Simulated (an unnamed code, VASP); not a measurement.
**One calculation of TiO2, two programs**

```
Ti O
1.0
     3.77771    0.00000    0.00000
     0.00000    3.77771    0.00000
     0.00000    0.00000    9.29650
Ti O
4 8
Cartesian
  0.0000 1.8889 6.9724
  1.8889 1.8889 0.0000
  1.8889 0.0000 2.3241
  0.0000 0.0000 4.6483
  0.0000 1.8889 8.9351
  1.8889 1.8889 7.3338
  1.8889 0.0000 0.3614
  0.0000 0.0000 6.6110
  1.8889 0.0000 4.2868
  0.0000 0.0000 2.6855
  0.0000 1.8889 5.0097
  1.8889 1.8889 1.9627
```

Change from the starting cell: strain along c alone, the other axes held, atoms relaxed: -3.0 %.

Alike in both runs: functional r2SCAN; k mesh 6 × 6 × 4; occupations gaussian, width 0.02 eV; no spin polarisation.

The unnamed code relaxed the structure, and its values are those at the end. VASP's run is a single point on that final structure, the one shown.

|  | VASP | unnamed code |
| --- | --- | --- |
| version | VASP 6.6.1 | unnamed code |
| potentials or method | VASP PAW PBE potentials, release 64 (Ti_sv, O) | scalar-relativistic, plane waves, PAW |
| plane-wave cutoff (eV) | 520 | 500 |
| valence electrons in the cell | 96 | 96 |

```csv
,VASP,unnamed code,unnamed code less VASP
gap on the k mesh at the Fermi level (eV),2.50,2.48,-0.021
least direct gap on the mesh (eV),2.68,2.66,-0.029
pressure (GPa),6.7,5.4,-1.31
rms of the force components (eV/Å),0.020,0.001,-0.0188
```

VASP's potentials were made for PBE, not for r2SCAN. The unnamed code's warnings: stress scf threshold loose.

Cost of the runs:

- unnamed code: 123 s of wall time on 1 thread of an Arm Neoverse V2, started by `dft run input.yaml --threads 1 --pin off --max-ram 2560MiB --backend cpu --events-out ev --progress --plain --runs-dir out`.

Each run was timed once on a host shared with other jobs, which can slow it. The unnamed code's time covers its whole relaxation, of 4 steps. The unnamed code was a development build.
